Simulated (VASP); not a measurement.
# Ti (I4/mmm) in VASP: single point with PBEsol+D4

Aim: the single point of Ti with PBEsol+D4.

Program: VASP 6.6.1. These are calculated values, not measurements. Logs are shortened: lines on timing, memory, paths and dates and some standing lists are left out, and cuts for length are marked.

### 1 The cell of the first run

Symmetry: I4/mmm, No. 139, tetragonal system. Conventional cell: a = 3.014 Å, b = 3.014 Å, c = 4.060 Å, α = 90.00°, β = 90.00°, γ = 90.00°. Ti (site symmetry 4/mmm) has 12 Ti at 2.94 to 3.01 Å within 3.9 Å.

### 2 Single point, PBEsol+D4

File INCAR:

```
  ALGO = Normal
  EDIFF = 1E-6
  ENCUT = 500
  GGA = PS
  GGA_COMPAT = F
  ISIF = 2
  ISMEAR = -1
  IVDW = 13
  LASPH = T
  LCHARG = F
  LREAL = F
  LWAVE = F
  NBANDS = 12
  NELM = 120
  PREC = Accurate
  SIGMA = 0.1
```

File KPOINTS:

```
k-points
0
Gamma
  15 15 15
```

File POSCAR:

```
Ti
1.0
    0.0000000000      2.1315000000      2.0300000000
    2.1315000000      0.0000000000      2.0300000000
    2.1315000000      2.1315000000      0.0000000000
Ti
1
Direct
    0.0000000000      0.0000000000      0.0000000000
```

Potentials or basis: VASP PAW PBE potentials, release 64 (Ti_sv).

On the command line:

```
$ cat potpaw_PBE.64/Ti_sv/POTCAR > POTCAR
$ mpirun -np 1 vasp_std > vasp.out
```

OUTCAR:

```text
EDIFF = 1E-6
   ENCUT = 500
   GGA = PS
   ISIF = 2
   ISMEAR = -1
   IVDW = 13
   LASPH = T
   LREAL = F
   NELM = 120
   PREC = Accurate

 ion  position               nearest neighbor table
   1  0.000  0.000  0.000-

  LATTYP: Found a body centered tetragonal cell.
 ALAT       =     3.0143962082
 C/A-ratio  =     1.3468700594

  Lattice vectors:

 A1 = (   0.0000000000,  -2.1315000000,  -2.0300000000)
 A2 = (   0.0000000000,   2.1315000000,  -2.0300000000)
 A3 = (   2.1315000000,   0.0000000000,   2.0300000000)

Analysis of symmetry for initial positions (statically):
=====================================================================
 Subroutine PRICEL returns:
 Original cell was already a primitive cell.

 Routine SETGRP: Setting up the symmetry group for a
 body centered tetragonal supercell.

 Subroutine GETGRP returns: Found 16 space group operations
 (whereof 16 operations were pure point group operations)
 out of a pool of 16 trial point group operations.

The static configuration has the point symmetry D_4h.

Analysis of symmetry for dynamics (positions and initial velocities):
=====================================================================
 Subroutine PRICEL returns:
 Original cell was already a primitive cell.

 Routine SETGRP: Setting up the symmetry group for a
 body centered tetragonal supercell.

 Subroutine GETGRP returns: Found 16 space group operations
 (whereof 16 operations were pure point group operations)
 out of a pool of 16 trial point group operations.

The dynamic configuration has the point symmetry D_4h.

 Subroutine INISYM returns: Found 16 space group operations
 (whereof 16 operations are pure point group operations),
 and found     1 'primitive' translations

----------------------------------------------------------------------------------------

                                     Primitive cell

  volume of cell :      18.4458

  direct lattice vectors                    reciprocal lattice vectors
     0.000000000  2.131500000  2.030000000    -0.234576589  0.234576589  0.246305419
     2.131500000  0.000000000  2.030000000     0.234576589 -0.234576589  0.246305419
     2.131500000  2.131500000  0.000000000     0.234576589  0.234576589 -0.246305419

  length of vectors
     2.943500000  2.943500000  3.014396208     0.413181209  0.413181209  0.413181209

  position of ions in fractional coordinates (direct lattice)
     0.000000000  0.000000000  0.000000000

  ion indices of the primitive-cell ions
   primitive index   ion index
                 1           1

----------------------------------------------------------------------------------------

 KPOINTS: k-points

Automatic generation of k-mesh.
 Grid dimensions read from file:
 generate k-points for:   15   15   15

 Generating k-lattice:

  Cartesian coordinates                     Fractional coordinates (reciprocal lattice)
    -0.015638439  0.015638439  0.016420361     0.066666667  0.000000000  0.000000000
     0.015638439 -0.015638439  0.016420361     0.000000000  0.066666667  0.000000000
     0.015638439  0.015638439 -0.016420361     0.000000000  0.000000000  0.066666667

  Length of vectors
     0.027545414  0.027545414  0.027545414

  Shift w.r.t. Gamma in fractional coordinates (k-lattice)
     0.000000000  0.000000000  0.000000000

 Subroutine IBZKPT returns following result:
 ===========================================

 Found    288 irreducible k-points:

 Following reciprocal coordinates:
            Coordinates               Weight
  0.000000  0.000000  0.000000      1.000000
  0.066667 -0.000000  0.000000      8.000000
  0.133333  0.000000  0.000000      8.000000
  0.200000 -0.000000  0.000000      8.000000
  0.266667  0.000000  0.000000      8.000000
  0.333333  0.000000  0.000000      8.000000
[... 16 lines left out ...]
  0.133333  0.133333  0.000000      2.000000
  0.200000  0.133333  0.000000      8.000000
 [... further k-points ...]
   k-points           NKPTS =    288   k-points in BZ     NKDIM =    288   number of bands    NBANDS=     12
   number of dos      NEDOS =    301   number of ions     NIONS =      1
   total plane-waves  NPLWV =  13824
   dimension x,y,z NGX =    24 NGY =   24 NGZ =   24
   dimension x,y,z NGXF=    48 NGYF=   48 NGZF=   48
   ions per type =               1
   NGX,Y,Z   is equivalent  to a cutoff of  13.55, 13.55, 13.24 a.u.
   NGXF,Y,Z  is equivalent  to a cutoff of  27.11, 27.11, 26.47 a.u.
 SYSTEM =  unknown system
   PREC   = accura    normal or accurate (medium, high low for compatibility)
   ISTART =      0    job   : 0-new  1-cont  2-samecut
   ICHARG =      2    charge: 1-file 2-atom 10-const
   ISPIN  =      1    spin polarized calculation?
   LNONCOLLINEAR =      F non collinear calculations
   LSORBIT =      F    spin-orbit coupling
   LASPH  =      T    aspherical Exc in radial PAW
   ENCUT  =  500.0 eV  36.75 Ry    6.06 a.u.   5.37  5.37  5.50*2*pi/ulx,y,z
   NELM   =    120;   NELMIN=  2; NELMDL= -5     # of ELM steps
   EDIFF  = 0.1E-05   stopping-criterion for ELM
   LREAL  =      F    real-space projection
   EDIFFG = 0.1E-04   stopping-criterion for IOM
   NSW    =      0    number of steps for IOM
   IBRION =     -1    ionic relax: 0-MD 1-quasi-New 2-CG
   NFREE  =      0    steps in history (QN), initial steepest desc. (CG)
   ISIF   =      2    stress and relaxation
   ISYM   =      2    0-nonsym 1-usesym 2-fastsym
   POTIM  = 0.5000    time-step for ionic-motion
   TEBEG  =    0.0;   TEEND  =   0.0 temperature during run
   PSTRESS=    0.0 pullay stress
   NELECT =      12.0000    total number of electrons
   NUPDOWN=      -1.0000    fix difference up-down
   EMIN   =  10.00;   EMAX   =-10.00  energy-range for DOS
   EFERMI =   0.00;   METHOD = LEGACY
   ISMEAR =    -1;   SIGMA  =   0.10  broadening in eV -4-tet -1-fermi 0-gaus
   EFERMI_NEDOS =   21; number of points for ismear=-14 and -15
   IALGO  =     38    algorithm
   IMIX   =      4    mixing-type and parameters
     AMIX     =   0.40;   BMIX     =  1.00
     AMIX_MAG =   1.60;   BMIX_MAG =  1.00
  volume/ion in A,a.u.               =      18.45       124.48
  Fermi-wavevector in a.u.,A,eV,Ry     =   1.418523  2.680620 27.377740  2.012207
  Thomas-Fermi vector in A             =   2.539639
   LORBIT       =      0    0 simple, 1 ext, 2 COOP (PROOUT), +10 PAW based schemes
   GGA     = PS    functional components
   LHFCALC =     F    Hartree Fock is set to
   AEXX    =    0.0000 exact exchange contribution
   IVDW    =    13    specifies the selected vdW correction
   LEPSILON=     F    determine dielectric tensor
   LRPA    =     F    only Hartree local field effects (RPA)
 non-spin polarized calculation
  energy-cutoff  :      500.00
  volume of cell :       18.45
 maximum number of plane-waves:       499
 NGX is ok and might be reduce to    24

 number of electron      11.9999998 magnetization

 Free energy of the ion-electron system (eV)
  ---------------------------------------------------
  ext. energy  EPLUGINS =         0.00000000
  ---------------------------------------------------
  free energy    TOTEN  =        -8.25197483 eV

  energy without entropy =       -8.18958912  energy(sigma->0) =       -8.22078197

 E-fermi :   7.4683     XC(G=0): -11.3512

 val. band max:        7.4664082097   @ k =  -0.2667   0.4667   0.2000
 cond. band min:       7.4752322769   @ k =  -0.2667   0.4000   0.1333
 fundamental gap:      0.0088240672
 Fermi energy:         7.4682621889

 k-point     1 :       0.0000    0.0000    0.0000
  band No.  band energies     occupation
      1     -49.1082      2.00000
      2     -25.1268      2.00000
      3     -25.1268      2.00000
      4     -25.1202      2.00000
      5       1.5259      2.00000
      6       8.2072      0.00123
      7       8.2072      0.00123
      8       8.5520      0.00004
      9       9.5957      0.00000
     10       9.9868      0.00000
     11      22.4474      0.00000
     12      26.2109      0.00000

 k-point     2 :       0.0667   -0.0000    0.0000
  band No.  band energies     occupation
      1     -49.1040      2.00000
      2     -25.1495      2.00000
      3     -25.1307      2.00000
      4     -25.1246      2.00000
      5       1.6623      2.00000
      6       8.1675      0.00184
      7       8.2542      0.00077
      8       8.5580      0.00004
      9       9.5734      0.00000
     10       9.9504      0.00000
     11      22.5321      0.00000
     12      25.3822      0.00000

 k-point     3 :       0.1333    0.0000    0.0000
  band No.  band energies     occupation
      1     -49.0922      2.00000
      2     -25.2190      2.00000
      3     -25.1419      2.00000
      4     -25.1315      2.00000
      5       2.0590      2.00000
      6       8.0006      0.00970
      7       8.3595      0.00027
      8       8.6294      0.00002
      9       9.5471      0.00000
     10       9.8723      0.00000
     11      22.4673      0.00000
     12      23.8537      0.00000

 k-point     4 :       0.2000   -0.0000    0.0000
  band No.  band energies     occupation
      1     -49.0748      2.00000
      2     -25.3208      2.00000
      3     -25.1584      2.00000
      4     -25.1413      2.00000
      5       2.6765      2.00000
      6       7.7465      0.11661
      7       8.4169      0.00015
      8       8.7201      0.00001
      9       9.6329      0.00000
     10       9.8476      0.00000
     11      21.1391      0.00000
     12      23.3153      0.00000

 k-point     5 :       0.2667    0.0000    0.0000
  band No.  band energies     occupation
      1     -49.0546      2.00000
      2     -25.4362      2.00000
      3     -25.1772      2.00000
      4     -25.1524      2.00000
      5       3.4355      2.00000
      6       7.5232      0.73205
      7       8.3494      0.00030
      8       8.7099      0.00001
      9       9.9071      0.00000
     10       9.9854      0.00000
     11      19.3183      0.00000
     12      22.9375      0.00000
[... 228 lines left out ...]
      1     -49.0844      2.00000
      2     -25.2521      2.00000
      3     -25.1556      2.00000
      4     -25.1428      2.00000
      5       2.3351      2.00000
      6       7.8344      0.05010
      7       8.4635      0.00010
      8       8.7201      0.00001
      9       9.3591      0.00000
     10       9.9887      0.00000
     11      22.3321      0.00000
     12      23.3170      0.00000

 k-point    22 :      -0.0667    0.0667    0.0000
  band No.  band energies     occupation
      1     -49.0978      2.00000
      2     -25.1803      2.00000
      3     -25.1386      2.00000
      4     -25.1330      2.00000
      5       1.8738      2.00000
      6       8.0279      0.00739
      7       8.3286      0.00037
      8       8.6630      0.00001
      9       9.4584      0.00000
     10       9.9676      0.00000
     11      22.6589      0.00000
     12      24.3975      0.00000

 k-point    23 :       0.1333    0.1333    0.0000
  band No.  band energies     occupation
      1     -49.0850      2.00000
      2     -25.2145      2.00000
      3     -25.1645      2.00000
      4     -25.1645      2.00000
      5       2.2777      2.00000
      6       8.0006      0.00970
      7       8.5102      0.00006
      8       8.5102      0.00006
      9       9.5499      0.00000
     10       9.7769      0.00000
     11      22.8163      0.00000
     12      24.6417      0.00000

 k-point    24 :       0.2000    0.1333    0.0000
  band No.  band energies     occupation
      1     -49.0711      2.00000
      2     -25.2855      2.00000
      3     -25.1840      2.00000
      4     -25.1737      2.00000
      5       2.7498      2.00000
      6       7.7083      0.16622
      7       8.6513      0.00001
      8       8.6819      0.00001
      9       9.3836      0.00000
     10       9.8882      0.00000
     11      22.4558      0.00000
     12      23.3817      0.00000

 [... further k-points ...]

------------------------ aborting loop because EDIFF is reached ----------------------------------------

  DFT-D4 for vdW energy calculation

  Edisp (eV):   -0.11078

  FORCE on cell =-STRESS in cart. coord.  units (eV):
  Direction    XX          YY          ZZ          XY          YZ          ZX
  --------------------------------------------------------------------------------------
  -------------------------------------------------------------------------------------
  Total      -1.26299    -1.26299    -1.11632     0.00000     0.00000    -0.00000
  in kB    -109.70204  -109.70204   -96.96265     0.00000     0.00000    -0.00000
  external pressure =     -105.46 kB  Pullay stress =        0.00 kB

 VOLUME and BASIS-vectors are now :
 -----------------------------------------------------------------------------
  energy-cutoff  :      500.00
  volume of cell :       18.45
      direct lattice vectors                 reciprocal lattice vectors
     0.000000000  2.131500000  2.030000000    -0.234576589  0.234576589  0.246305419
     2.131500000  0.000000000  2.030000000     0.234576589 -0.234576589  0.246305419
     2.131500000  2.131500000  0.000000000     0.234576589  0.234576589 -0.246305419

 POSITION                                       TOTAL-FORCE (eV/Angst)
 -----------------------------------------------------------------------------------
      0.00000      0.00000      0.00000         0.000000      0.000000     -0.000000
 -----------------------------------------------------------------------------------
    total drift:                                0.000000      0.000000     -0.000000

  FREE ENERGIE OF THE ION-ELECTRON SYSTEM (eV)
  ---------------------------------------------------
  free  energy   TOTEN  =        -8.3627507340 eV

  energy  without entropy=       -8.3003650176  energy(sigma->0) =       -8.33155788
```

Wall time 32 s (1 thread of Intel Xeon 8481C, shared host); peak memory 0.18 GiB.

What came out:

| Item | Value |
| --- | --- |
| Free energy | -8.3628 eV |
| Pressure | -10.5 GPa |
| Band gap on the k mesh | zero (bands 6 and 7 overlap by 1.13 eV) |
| Dispersion energy per atom | -0.111 eV |

Caveat: the cell stands under tension; the PAW data sets were made with another functional, which shifts forces and pressure a little.
